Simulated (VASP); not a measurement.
InP:

```
CELL_PARAMETERS angstrom
0.00000 2.76883 2.76883
2.76883 0.00000 2.76883
2.76883 2.76883 0.00000
ATOMIC_POSITIONS crystal
In 0.00000 0.00000 0.00000
P 0.50000 0.50000 0.50000
```

```yaml
Program: VASP 6.6.1
Task: relaxation of cell and atoms
Functional: PBEsol-based global hybrid with 25 % exact exchange
Potentials_or_basis: VASP PAW PBE potentials, release 64 (In_d, P)
Cutoff: 510 eV
k_mesh: 4 × 4 × 4
Occupations: fermi-dirac, width 0.05 eV
Spin: no spin polarisation
```

At the start: pressure -5.0 GPa; volume 21.23 Å³/atom.

**Question.** How do energy, volume and symmetry change on relaxing?

**Answer.** Over 3 steps the energy falls by 20.7 meV/atom and the volume is 19.99 Å³/atom (-5.8 %); space group Fm-3m (No. 225, to 0.1 Å) before and after.

The path:
| step | energy change (eV) | largest force (eV/Å) | pressure (GPa) | volume (Å³) |
| --- | --- | --- | --- | --- |
| 1 | 0.0000 | 0.0000 | -5.05 | 42.45 |
| 2 | -0.0229 | 0.0000 | 4.09 | 38.48 |
| 3 | -0.0414 | 0.0000 | -0.01 | 39.99 |

Final structure:
```
CELL_PARAMETERS angstrom
0.00000 2.71412 2.71412
2.71412 0.00000 2.71412
2.71412 2.71412 0.00000
ATOMIC_POSITIONS crystal
In 0.00000 0.00000 0.00000
P 0.50000 0.50000 0.50000
```

Caveat: the k points lie up to 0.50 Å⁻¹ apart in the final cell, too coarse for converged energies and pressures of a metal; the PAW data sets were made with another functional, which shifts forces and pressure a little.

Cost: the VASP run behind this (2 atoms in its input) needed 28 min (wall time) on 4 MPI ranks of AMD EPYC 9R45 (Zen 5). The command was `mpirun -np 4 vasp_std > vasp.out`. The host was shared with other jobs, which can slow a run.
